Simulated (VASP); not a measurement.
ScAl3, 4 atoms in the cell. Symmetry: I4/mmm, No. 139, tetragonal system. The conventional cell has a = 4.026 Å, b = 4.026 Å, c = 8.846 Å, α = 90.00°, β = 90.00°, γ = 90.00°. Sc (site symmetry 4/mmm) has 12 Al at 2.85 to 2.99 Å within 3.8 Å. Al (site symmetry -4m2) has 8 Al at 2.85 to 2.99 Å and 4 Sc at 2.99 Å within 3.8 Å. Within 3.8 Å of Al (site symmetry 4/mmm) lie 4 Sc at 2.85 Å and 8 Al at 2.99 Å. 

| Property | Result |
| --- | --- |
| Program | VASP 6.6.1 |
| Task | single point |
| Functional | PBEsol |
| Potentials or basis | VASP PAW PBE potentials, release 64 (Sc_sv, Al) |
| Cutoff | 520 eV |
| k mesh | 14 × 14 × 14 |
| Occupations | gaussian, width 0.1 eV |
| Spin | no spin polarisation |
| Dipole correction | no |
| Further INCAR settings | ALGO = Fast; EDIFF = 1e-06; NBANDS = 18 |

Potentials or basis: VASP PAW PBE potentials, release 64 (Sc_sv, Al).

Command:

```bash
$ cat potpaw_PBE.64/Sc_sv/POTCAR potpaw_PBE.64/Al/POTCAR > POTCAR
$ mpirun -np 1 vasp_std > vasp.out
```

Hardware: 1 thread of Oxide Virtual Turin-like Processor (shared host).

Q: Estimate the wall time of this run.

A: Wall time 12 min on 1 thread of Oxide Virtual Turin-like Processor (shared host), peak memory 0.43 GiB. Counts: scf iterations 17, k points 244.
